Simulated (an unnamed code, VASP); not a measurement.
## MgB2: VASP beside the unnamed code

```xyz
3
Lattice="3.0850 0.0000 0.0000 -1.5425 2.6717 0.0000 0.0000 0.0000 3.5230" Properties=species:S:1:pos:R:3 pbc="T T T"
Mg    0.0000    0.0000    0.0000
B     1.5425    0.8906    1.7615
B     0.0000    1.7811    1.7615
```

Alike in both runs: task single point; functional PBE-based global hybrid with a share of 0.35 of exact exchange; k mesh 6 × 6 × 4; occupations fermi-dirac, width 0.05 eV; no spin polarisation.

|  | VASP | unnamed code |
| --- | --- | --- |
| version | VASP 6.6.1 | unnamed code |
| potentials or method | VASP PAW PBE potentials, release 64 (Mg, B) | unnamed-code PAW |
| plane-wave cutoff (eV) | 520 | 420 |
| valence electrons in the cell | 8 | 16 |

VASP gave:

| Quantity | Value |
| --- | --- |
| gap on the k mesh at the Fermi level (eV) | none |
| pressure (GPa) | -3.5 |
| traceless stress, the component that is largest in VASP (GPa) | -5.72 |

**Question.** What did the unnamed code give for the same quantities?

**Answer.** gap on the k mesh at the Fermi level (eV): none; pressure (GPa): -3.2; traceless stress, the component that is largest in VASP (GPa): -5.76.

VASP's potentials were made for PBE, not for PBE-based global hybrid. A gap of «none» marks a metal or a gap that the smearing closes. The functional is the same, so the differences come from potentials, cutoffs and numerics. VASP's potentials hold 8 valence electrons a cell and the unnamed code's 16, so a difference there can come from the potentials and not from the codes.

The k mesh is coarse, so the values compare programs but aren't converged.

Run times:

- unnamed code: 9.9 s of wall time on 2 threads of an Arm Neoverse V1, started by `dft run input.yaml --threads 2 --pin off --max-ram 5632MiB --backend cpu --events-out ev --progress --plain --runs-dir out`.

Each time is that of a single run on a shared host, so it is rough. A time includes anything else that the run computed. The unnamed code was a development build. These times show the scale of the cost.
